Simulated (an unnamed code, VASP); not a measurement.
## Two plane-wave programs on ZnS

```xyz
2
Lattice="3.1792 0.0000 0.0000 0.0000 3.1792 0.0000 0.0000 0.0000 3.1792" Properties=species:S:1:pos:R:3 pbc="T T T"
Zn    0.0000    0.0000    0.0000
S     1.5896    1.5896    1.5896
```

Alike in both runs: task single point; functional HSE06; k mesh 6 × 6 × 6; occupations fermi-dirac, width 0.02 eV; no spin polarisation.

|  | VASP | unnamed code |
| --- | --- | --- |
| version | VASP 6.6.1 | unnamed code |
| potentials or method | VASP PAW PBE potentials, release 64 (Zn, S) | plane waves, PAW |
| plane-wave cutoff (eV) | 400 | 420 |
| valence electrons in the cell | 18 | 18 |

VASP gave:

```
pressure (GPa) : 0.3
```

Task: What did the unnamed code give for the same quantities?

Result: Pressure (GPa): 0.9.

The unnamed code's warnings: filled band counts differ across k points, stress exchange threshold loose, stress scf threshold loose.

How long it took:

- unnamed code: 29 s of wall time on 2 threads of an Arm Neoverse N1, started by `dft run input.yaml --threads 2 --pin off --max-ram 2211MiB --backend cpu --events-out ev --progress --plain --runs-dir out`.

Each run was timed once on a shared host, so it is rough. A run may also have computed things that aren't shown. The unnamed code was a development build.
